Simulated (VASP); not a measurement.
# C in VASP: notebook, part 2 of 2

VASP 6.6.1. The steps go on from the part before.

### 4 Single point, PBE (x and y stretched by +4 %, z held)

INCAR

```
SYSTEM = C
PREC = Accurate
ENCUT = 520
EDIFF = 1E-7
ISMEAR = -1
SIGMA = 0.03
LREAL = .False.
LASPH = .True.
NELM = 100
ALGO = Normal
ISIF = 2
LWAVE = .False.
LCHARG = .False.
GGA = PE
NBANDS = 8
```

KPOINTS

```
regular mesh
0
Gamma
  15 15 15
  0 0 0
```

POSCAR

```
C
1.0
    1.8465857336      0.0000000000      0.0000000000
    0.0000000000      1.8465857336      0.0000000000
    0.0000000000      0.0000000000      1.7755632054
C
1
Direct
    0.0000000000      0.0000000000      0.0000000000
```

Potentials or basis: VASP PAW PBE potentials, release 64 (C).

Launch:

```
> cat potpaw_PBE.64/C/POTCAR > POTCAR
> mpirun -np 1 vasp_std > vasp.out
```

OUTCAR:

```text
SYSTEM = C
   PREC = Accurate
   ENCUT = 520
   EDIFF = 1E-7
   ISMEAR = -1
   LREAL = .False.
   LASPH = .True.
   NELM = 100
   ISIF = 2
   GGA = PE

 ion  position               nearest neighbor table
   1  0.000  0.000  0.000-

  LATTYP: Found a simple tetragonal cell.
 ALAT       =     1.8465857336
 C/A-ratio  =     0.9615384615

  Lattice vectors:

 A1 = (   1.8465857336,   0.0000000000,   0.0000000000)
 A2 = (   0.0000000000,   1.8465857336,   0.0000000000)
 A3 = (   0.0000000000,   0.0000000000,   1.7755632054)

Analysis of symmetry for initial positions (statically):
=====================================================================
 Subroutine PRICEL returns:
 Original cell was already a primitive cell.

 Routine SETGRP: Setting up the symmetry group for a
 simple tetragonal supercell.

 Subroutine GETGRP returns: Found 16 space group operations
 (whereof 16 operations were pure point group operations)
 out of a pool of 16 trial point group operations.

The static configuration has the point symmetry D_4h.

Analysis of symmetry for dynamics (positions and initial velocities):
=====================================================================
 Subroutine PRICEL returns:
 Original cell was already a primitive cell.

 Routine SETGRP: Setting up the symmetry group for a
 simple tetragonal supercell.

 Subroutine GETGRP returns: Found 16 space group operations
 (whereof 16 operations were pure point group operations)
 out of a pool of 16 trial point group operations.

The dynamic configuration has the point symmetry D_4h.

 Subroutine INISYM returns: Found 16 space group operations
 (whereof 16 operations are pure point group operations),
 and found     1 'primitive' translations

----------------------------------------------------------------------------------------

                                     Primitive cell

  volume of cell :       6.0545

  direct lattice vectors                    reciprocal lattice vectors
     1.846585734  0.000000000  0.000000000     0.541539979  0.000000000  0.000000000
     0.000000000  1.846585734  0.000000000     0.000000000  0.541539979  0.000000000
     0.000000000  0.000000000  1.775563205     0.000000000  0.000000000  0.563201578

  length of vectors
     1.846585734  1.846585734  1.775563205     0.541539979  0.541539979  0.563201578

  position of ions in fractional coordinates (direct lattice)
     0.000000000  0.000000000  0.000000000

  ion indices of the primitive-cell ions
   primitive index   ion index
                 1           1

----------------------------------------------------------------------------------------

 KPOINTS: regular mesh

Automatic generation of k-mesh.
 Grid dimensions read from file:
 generate k-points for:   15   15   15

 Generating k-lattice:

  Cartesian coordinates                     Fractional coordinates (reciprocal lattice)
     0.036102665  0.000000000  0.000000000     0.066666667  0.000000000  0.000000000
     0.000000000  0.036102665  0.000000000     0.000000000  0.066666667  0.000000000
     0.000000000  0.000000000  0.037546772     0.000000000  0.000000000  0.066666667

  Length of vectors
     0.036102665  0.036102665  0.037546772

  Shift w.r.t. Gamma in fractional coordinates (k-lattice)
     0.000000000  0.000000000  0.000000000

 Subroutine IBZKPT returns following result:
 ===========================================

 Found    288 irreducible k-points:

 Following reciprocal coordinates:
            Coordinates               Weight
  0.000000  0.000000  0.000000      1.000000
  0.066667  0.000000  0.000000      4.000000
  0.133333  0.000000  0.000000      4.000000
  0.200000  0.000000  0.000000      4.000000
  0.266667  0.000000  0.000000      4.000000
  0.333333  0.000000  0.000000      4.000000
[... 16 lines left out ...]
  0.266667  0.200000  0.000000      8.000000
  0.333333  0.200000  0.000000      8.000000
 [... further k-points ...]
   k-points           NKPTS =    288   k-points in BZ     NKDIM =    288   number of bands    NBANDS=      8
   number of dos      NEDOS =    301   number of ions     NIONS =      1
   total plane-waves  NPLWV =   2744
   dimension x,y,z NGX =    14 NGY =   14 NGZ =   14
   dimension x,y,z NGXF=    28 NGYF=   28 NGZF=   28
   ions per type =               1
   NGX,Y,Z   is equivalent  to a cutoff of  12.60, 12.60, 13.11 a.u.
   NGXF,Y,Z  is equivalent  to a cutoff of  25.21, 25.21, 26.22 a.u.
 SYSTEM =  C
   PREC   = accura    normal or accurate (medium, high low for compatibility)
   ISTART =      0    job   : 0-new  1-cont  2-samecut
   ICHARG =      2    charge: 1-file 2-atom 10-const
   ISPIN  =      1    spin polarized calculation?
   LNONCOLLINEAR =      F non collinear calculations
   LSORBIT =      F    spin-orbit coupling
   LASPH  =      T    aspherical Exc in radial PAW
   ENCUT  =  520.0 eV  38.22 Ry    6.18 a.u.   3.43  3.43  3.30*2*pi/ulx,y,z
   NELM   =    100;   NELMIN=  2; NELMDL= -5     # of ELM steps
   EDIFF  = 0.1E-06   stopping-criterion for ELM
   LREAL  =      F    real-space projection
   EDIFFG = 0.1E-05   stopping-criterion for IOM
   NSW    =      0    number of steps for IOM
   IBRION =     -1    ionic relax: 0-MD 1-quasi-New 2-CG
   NFREE  =      0    steps in history (QN), initial steepest desc. (CG)
   ISIF   =      2    stress and relaxation
   ISYM   =      2    0-nonsym 1-usesym 2-fastsym
   POTIM  = 0.5000    time-step for ionic-motion
   TEBEG  =    0.0;   TEEND  =   0.0 temperature during run
   PSTRESS=    0.0 pullay stress
   NELECT =       4.0000    total number of electrons
   NUPDOWN=      -1.0000    fix difference up-down
   EMIN   =  10.00;   EMAX   =-10.00  energy-range for DOS
   EFERMI =   0.00;   METHOD = LEGACY
   ISMEAR =    -1;   SIGMA  =   0.03  broadening in eV -4-tet -1-fermi 0-gaus
   EFERMI_NEDOS =   21; number of points for ismear=-14 and -15
   IALGO  =     38    algorithm
   IMIX   =      4    mixing-type and parameters
     AMIX     =   0.40;   BMIX     =  1.00
     AMIX_MAG =   1.60;   BMIX_MAG =  1.00
  volume/ion in A,a.u.               =       6.05        40.86
  Fermi-wavevector in a.u.,A,eV,Ry     =   1.425837  2.694441 27.660786  2.033010
  Thomas-Fermi vector in A             =   2.546178
   LORBIT       =      0    0 simple, 1 ext, 2 COOP (PROOUT), +10 PAW based schemes
   GGA     = PE    functional components
   LHFCALC =     F    Hartree Fock is set to
   AEXX    =    0.0000 exact exchange contribution
   IVDW    =     0    specifies the selected vdW correction
   LEPSILON=     F    determine dielectric tensor
   LRPA    =     F    only Hartree local field effects (RPA)
 non-spin polarized calculation
  energy-cutoff  :      520.00
  volume of cell :        6.05
 maximum number of plane-waves:       171
 NGX is ok and might be reduce to    14
   NGX =  7   NGY =  7   NGZ =  7

 number of electron       4.0000000 magnetization

 Free energy of the ion-electron system (eV)
  ---------------------------------------------------
  ext. energy  EPLUGINS =         0.00000000
  ---------------------------------------------------
  free energy    TOTEN  =        -6.43387190 eV

  energy without entropy =       -6.43281205  energy(sigma->0) =       -6.43334198

 E-fermi :   9.4500     XC(G=0): -13.4174

 val. band max:        9.4417193865   @ k =   0.2667   0.2000   0.2000
 cond. band min:       9.4781106280   @ k =   0.4000   0.0667   0.4000
 fundamental gap:      0.0363912415
 Fermi energy:         9.4499925295

 k-point     1 :       0.0000    0.0000    0.0000
  band No.  band energies     occupation
      1     -11.3205      2.00000
      2      17.5905      0.00000
      3      17.5905      0.00000
      4      19.7144      0.00000
      5      33.4388      0.00000
      6      34.5420      0.00000
      7      39.4102      0.00000
      8      62.1521      0.00000

 k-point     2 :       0.0667    0.0000    0.0000
  band No.  band energies     occupation
      1     -11.1593      2.00000
      2      16.4846      0.00000
      3      17.6936      0.00000
      4      19.8128      0.00000
      5      34.1092      0.00000
      6      35.2900      0.00000
      7      39.3923      0.00000
      8      60.9368      0.00000
[... 221 lines left out ...]
 k-point    23 :       0.2667    0.2000    0.0000
  band No.  band energies     occupation
      1      -7.3371      2.00000
      2       8.3155      2.00000
      3      13.4499      0.00000
      4      21.8089      0.00000
      5      33.7365      0.00000
      6      42.8240      0.00000
      7      46.7667      0.00000
      8      50.2943      0.00000

 k-point    24 :       0.3333    0.2000    0.0000
  band No.  band energies     occupation
      1      -5.9290      2.00000
      2       5.5186      2.00000
      3      14.1669      0.00000
      4      22.3288      0.00000
      5      31.6712      0.00000
      6      44.0352      0.00000
      7      48.2970      0.00000
      8      49.8913      0.00000

 [... further k-points ...]
[... 5 lines left out ...]
  --------------------------------------------------------------------------------------
  -------------------------------------------------------------------------------------
  Total       -0.8803475     -0.8803475     -0.7907431      0.0000000      0.0000000     -0.0000000
  in kB     -232.9644255   -232.9644255   -209.2526149      0.0000000      0.0000000     -0.0000000
  external PRESSURE =    -225.0604887 kB  Pullay stress =       0.0000000 kB

 VOLUME and BASIS-vectors are now :
 -----------------------------------------------------------------------------
  energy-cutoff  :      520.00
  volume of cell :        6.05
      direct lattice vectors                 reciprocal lattice vectors
     1.846585734  0.000000000  0.000000000     0.541539979  0.000000000  0.000000000
     0.000000000  1.846585734  0.000000000     0.000000000  0.541539979  0.000000000
     0.000000000  0.000000000  1.775563205     0.000000000  0.000000000  0.563201578

 POSITION                                       TOTAL-FORCE (eV/Angst)
 -----------------------------------------------------------------------------------
      0.00000      0.00000      0.00000         0.000000      0.000000      0.000000
 -----------------------------------------------------------------------------------
    total drift:                               -0.000000     -0.000000      0.000000

  FREE ENERGIE OF THE ION-ELECTRON SYSTEM (eV)
  ---------------------------------------------------
  free  energy   TOTEN  =        -6.4338718995 eV

  energy  without entropy=       -6.4328120519  energy(sigma->0) =       -6.43334198
```

OSZICAR:

```text
N       E                     dE             d eps       ncg     rms          rms(c)
DAV:   1    -0.496639567941E+01   -0.49664E+01   -0.26216E+03  5288   0.499E+02
DAV:   2    -0.643016954565E+01   -0.14638E+01   -0.14100E+01  5968   0.283E+01
DAV:   3    -0.643392542633E+01   -0.37559E-02   -0.37511E-02  5672   0.150E+00
DAV:   4    -0.643392617305E+01   -0.74672E-06   -0.74558E-06  6912   0.194E-02
DAV:   5    -0.643392617348E+01   -0.43252E-09   -0.50876E-10  5568   0.105E-04    0.169E+00
DAV:   6    -0.643115964994E+01    0.27665E-02   -0.70476E-03  5000   0.544E-01    0.104E+00
DAV:   7    -0.643376234698E+01   -0.26027E-02   -0.11347E-02  4896   0.749E-01    0.105E-01
DAV:   8    -0.643387143160E+01   -0.10908E-03   -0.22297E-04  5056   0.109E-01    0.196E-02
DAV:   9    -0.643387114388E+01    0.28773E-06   -0.13138E-05  6168   0.246E-02    0.806E-03
DAV:  10    -0.643387193650E+01   -0.79263E-06   -0.47636E-07  5272   0.571E-03    0.107E-03
DAV:  11    -0.643387189948E+01    0.37023E-07   -0.15791E-08  4272   0.104E-03
   1 F= -.64338719E+01 E0= -.64333420E+01  d E =-.105985E-02
```

It took 7.3 s on 1 thread of Intel Xeon 8259CL, shared host; peak memory 0.11 GiB.

Results:

| Property | Result |
| --- | --- |
| Free energy | -6.4339 eV |
| Pressure | -22.5 GPa |
| Band gap on the k mesh | zero (band 2 reaches 17.71 eV, above the bottom of band 3 at 6.28 eV) |

Caveat: the cell differs from its parent crystal (x and y stretched by +4 %, z held).

### 5 Single point, PBE (equal xy, yz and zx shear strains of -2 %)

INCAR

```
PREC = Accurate
ENCUT = 520
EDIFF = 1E-6
ISMEAR = -1
SIGMA = 0.03
LREAL = False
LASPH = True
NELM = 100
ALGO = Normal
ISIF = 2
LWAVE = False
LCHARG = True
GGA = PE
LELF = True
LVHAR = True
NBANDS = 8
```

KPOINTS

```
regular mesh
0
Gamma
  15 15 15
```

POSCAR

```
C
1.0
    1.7755632054     -0.0177556320     -0.0177556320
   -0.0177556320      1.7755632054     -0.0177556320
   -0.0177556320     -0.0177556320      1.7755632054
C
1
Direct
    0.0000000000      0.0000000000      0.0000000000
```

Potentials or basis: VASP PAW PBE potentials, release 64 (C).

Launch:

```
> cat potpaw_PBE.64/C/POTCAR > POTCAR
> mpirun -np 1 vasp_std > vasp.out
```

OUTCAR:

```text
PREC = Accurate
   ENCUT = 520
   EDIFF = 1E-6
   ISMEAR = -1
   LREAL = False
   LASPH = True
   NELM = 100
   ISIF = 2
   GGA = PE

 ion  position               nearest neighbor table
   1  0.000  0.000  0.000-

  LATTYP: Found a trigonal (rhomboedric) cell.
 ALAT       =     1.7757407528
 COS(alpha) =    -0.0198960207

  Lattice vectors:

 A1 = (   1.7755632054,  -0.0177556320,  -0.0177556320)
 A2 = (  -0.0177556320,   1.7755632054,  -0.0177556320)
 A3 = (  -0.0177556320,  -0.0177556320,   1.7755632054)

Analysis of symmetry for initial positions (statically):
=====================================================================
 Subroutine PRICEL returns:
 Original cell was already a primitive cell.

 Routine SETGRP: Setting up the symmetry group for a
 trigonal (rhombohedral) supercell.

 Subroutine GETGRP returns: Found 12 space group operations
 (whereof 12 operations were pure point group operations)
 out of a pool of 12 trial point group operations.

The static configuration has the point symmetry D_3d.

Analysis of symmetry for dynamics (positions and initial velocities):
=====================================================================
 Subroutine PRICEL returns:
 Original cell was already a primitive cell.

 Routine SETGRP: Setting up the symmetry group for a
 trigonal (rhombohedral) supercell.

 Subroutine GETGRP returns: Found 12 space group operations
 (whereof 12 operations were pure point group operations)
 out of a pool of 12 trial point group operations.

The dynamic configuration has the point symmetry D_3d.

 Subroutine INISYM returns: Found 12 space group operations
 (whereof 12 operations are pure point group operations),
 and found     1 'primitive' translations

----------------------------------------------------------------------------------------
[... 105 lines left out ...]
   EFERMI =   0.00;   METHOD = LEGACY
   ISMEAR =    -1;   SIGMA  =   0.03  broadening in eV -4-tet -1-fermi 0-gaus
   EFERMI_NEDOS =   21; number of points for ismear=-14 and -15
   IALGO  =     38    algorithm
   IMIX   =      4    mixing-type and parameters
     AMIX     =   0.40;   BMIX     =  1.00
     AMIX_MAG =   1.60;   BMIX_MAG =  1.00
  volume/ion in A,a.u.               =       5.60        37.76
  Fermi-wavevector in a.u.,A,eV,Ry     =   1.463757  2.766100 29.151646  2.142586
  Thomas-Fermi vector in A             =   2.579814
   LORBIT       =      0    0 simple, 1 ext, 2 COOP (PROOUT), +10 PAW based schemes
   GGA     = PE    functional components
   LHFCALC =     F    Hartree Fock is set to
   AEXX    =    0.0000 exact exchange contribution
   IVDW    =     0    specifies the selected vdW correction
   LEPSILON=     F    determine dielectric tensor
   LRPA    =     F    only Hartree local field effects (RPA)
 non-spin polarized calculation
  energy-cutoff  :      520.00
  volume of cell :        5.60
 maximum number of plane-waves:       159
 NGX is ok and might be reduce to    14
   NGX =  7   NGY =  7   NGZ =  7

 number of electron       4.0000000 magnetization

 Free energy of the ion-electron system (eV)
  ---------------------------------------------------
  ext. energy  EPLUGINS =         0.00000000
  ---------------------------------------------------
  free energy    TOTEN  =        -6.46023312 eV

  energy without entropy =       -6.45916920  energy(sigma->0) =       -6.45970116

 E-fermi :  10.6574     XC(G=0): -13.8133

 val. band max:       10.6565275674   @ k =  -0.4000  -0.4000   0.1333
 cond. band min:      10.6675055000   @ k =   0.4667   0.4000   0.2667
 fundamental gap:      0.0109779325
 Fermi energy:        10.6573991373

 k-point     1 :       0.0000    0.0000    0.0000
  band No.  band energies     occupation
      1     -11.2629      2.00000
      2      19.8867      0.00000
      3      20.2309      0.00000
      4      20.2309      0.00000
      5      36.2984      0.00000
      6      36.2984      0.00000
      7      41.8353      0.00000
      8      65.9622      0.00000
[... 243 lines left out ...]
 k-point    24 :       0.2000    0.1333   -0.0000
  band No.  band energies     occupation
      1      -8.9671      2.00000
      2      12.6657      0.00000
      3      17.5064      0.00000
      4      21.5394      0.00000
      5      40.2097      0.00000
      6      41.4020      0.00000
      7      46.3727      0.00000
      8      57.3898      0.00000

 [... further k-points ...]
[... 5 lines left out ...]
  --------------------------------------------------------------------------------------
  -------------------------------------------------------------------------------------
  Total        0.0070329      0.0070329      0.0070329      0.1939802      0.1939802      0.1939802
  in kB        2.0135771      2.0135771      2.0135771     55.5380582     55.5380582     55.5380582
  external PRESSURE =       2.0135771 kB  Pullay stress =       0.0000000 kB

 VOLUME and BASIS-vectors are now :
 -----------------------------------------------------------------------------
  energy-cutoff  :      520.00
  volume of cell :        5.60
      direct lattice vectors                 reciprocal lattice vectors
     1.775563205 -0.017755632 -0.017755632     0.563315380  0.005690054  0.005690054
    -0.017755632  1.775563205 -0.017755632     0.005690054  0.563315380  0.005690054
    -0.017755632 -0.017755632  1.775563205     0.005690054  0.005690054  0.563315380

 POSITION                                       TOTAL-FORCE (eV/Angst)
 -----------------------------------------------------------------------------------
      0.00000      0.00000      0.00000         0.000000      0.000000      0.000000
 -----------------------------------------------------------------------------------
    total drift:                               -0.000000     -0.000000     -0.000000

  FREE ENERGIE OF THE ION-ELECTRON SYSTEM (eV)
  ---------------------------------------------------
  free  energy   TOTEN  =        -6.4602331250 eV

  energy  without entropy=       -6.4591692045  energy(sigma->0) =       -6.45970116
```

stdout:

```text
POSCAR found type information on POSCAR C
 POSCAR found :  1 types and       1 ions
 scaLAPACK will be used
 LDA part: xc-table for (Slater+PW92), standard interpolation
 POSCAR, INCAR and KPOINTS ok, starting setup
 FFT: planning ... GRIDC
 FFT: planning ... GRID_SOFT
 FFT: planning ... GRID
 WAVECAR not read
 entering main loop
```

Run time: 6.6 s. Hardware: 1 thread of Intel Xeon 8259CL, shared host; peak memory 0.11 GiB.

What came out:

| Item | Value |
| --- | --- |
| Free energy | -6.4602 eV |
| Pressure | 0.2 GPa |
| Band gap on the k mesh | zero (band 2 reaches 19.89 eV, above the bottom of band 3 at 8.56 eV) |

Caveat: the cell differs from its parent crystal (equal xy, yz and zx shear strains of -2 %).

### 6 Summary

```csv
cell,gap on the mesh (eV),pressure (GPa)
"a = 1.776 Å, 1 atom",none,0.1
"a = 1.847, b = 1.847, c = 1.776 Å, 1 atom",none,-22.5
"a = 1.776 Å, angles 91.1°, 1 atom",none,0.2
```

Alike in all rows: task single point; level PBE; potentials or basis VASP PAW PBE potentials, release 64 (C); no spin polarisation; k mesh 15 × 15 × 15; cutoff (eV) 520; smearing fermi-dirac 0.03 eV.

Absolute energies hang on the potentials; compare differences alone.
